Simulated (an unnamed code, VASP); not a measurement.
**Ni2Cl: VASP beside the unnamed code**

File INCAR:

```
ALGO = Normal
EDIFF = 1E-6
ENCUT = 600
GGA = PS
GGA_COMPAT = F
ISIF = 2
ISMEAR = -1
LASPH = T
LCHARG = F
LREAL = F
LWAVE = F
NBANDS = 36
NELM = 120
PREC = Accurate
SIGMA = 0.1
```

KPOINTS

```
k-points
0
Gamma
  4 4 4
```

POSCAR

```
Ni2Cl
1.0
    0.0000000000      3.5954340000      3.5954340000
    3.5954340000      0.0000000000      3.5954340000
    3.5954340000      3.5954340000      0.0000000000
Ni Cl
4 2
Direct
    0.6250000000      0.6250000000      0.6250000000
    0.1250000000      0.6250000000      0.6250000000
    0.6250000000      0.6250000000      0.1250000000
    0.6250000000      0.1250000000      0.6250000000
    0.0000000000      0.0000000000      0.0000000000
    0.2500000000      0.2500000000      0.2500000000
```

Input for the unnamed code:

```yaml
crystal:
  lattice:
    - [0.0, 3.595434, 3.595434]
    - [3.595434, 0.0, 3.595434]
    - [3.595434, 3.595434, 0.0]
  atoms:
    - { symbol: Ni, position: [0.625, 0.625, 0.625] }
    - { symbol: Ni, position: [0.125, 0.625, 0.625] }
    - { symbol: Ni, position: [0.625, 0.625, 0.125] }
    - { symbol: Ni, position: [0.625, 0.125, 0.625] }
    - { symbol: Cl, position: [0.0, 0.0, 0.0] }
    - { symbol: Cl, position: [0.25, 0.25, 0.25] }
  symmetry: { tolerance: 0.0003 }
kpoints:
  mp_grid: { grid: [4, 4, 4], shift: [0, 0, 0] }
magnetization:
  spin_polarized: false
scf:
  occupations: { method: fermi_dirac }
hamiltonian:
  pseudopotentials: { kind: paw }
  xc: pbesol
basis:
  ecutwfc: 420
output:
  forces: true
  stress: true
  eigenvalues: true
```

Alike in both runs: task single point; functional PBEsol; k mesh 4 × 4 × 4; no spin polarisation.

|  | VASP | unnamed code |
| --- | --- | --- |
| version | VASP 6.6.1 | unnamed code |
| potentials or method | VASP PAW PBE potentials, release 64 (Ni, Cl) | PAW plane waves |
| plane-wave cutoff (eV) | 600 | 420 |
| occupations | fermi-dirac, width 0.1 eV | fermi-dirac |
| valence electrons in the cell | 54 | 86 |

```tsv
	VASP	unnamed code	unnamed code less VASP
gap on the k mesh at the Fermi level (eV)	none	none	-
pressure (GPa)	-11.1	-11.2	-0.09
```

VASP's potentials were made for PBE, not for PBEsol. A gap of «none» marks a metal or a gap that the smearing closes. VASP's potentials hold 54 valence electrons a cell and the unnamed code's 86, so a difference there can come from the potentials and not from the codes.

The k mesh is coarse, so the values compare programs but aren't converged.

Cost of the runs:

|  | VASP | unnamed code |
| --- | --- | --- |
| wall time | not given | 2.5 s |
| run on | 1 core | 1 thread |
| processor | Intel Xeon 8259CL | Arm Neoverse V2 |
| launch command | `mpirun -np 1 vasp_std > vasp.out` | `dft run input.yaml --threads 1 --pin off --max-ram 2560MiB --backend cpu --events-out ev --progress --plain --runs-dir out` |

Each time is that of a single run on a shared host, so it is rough. A time includes anything else that the run computed. The unnamed code was a development build.
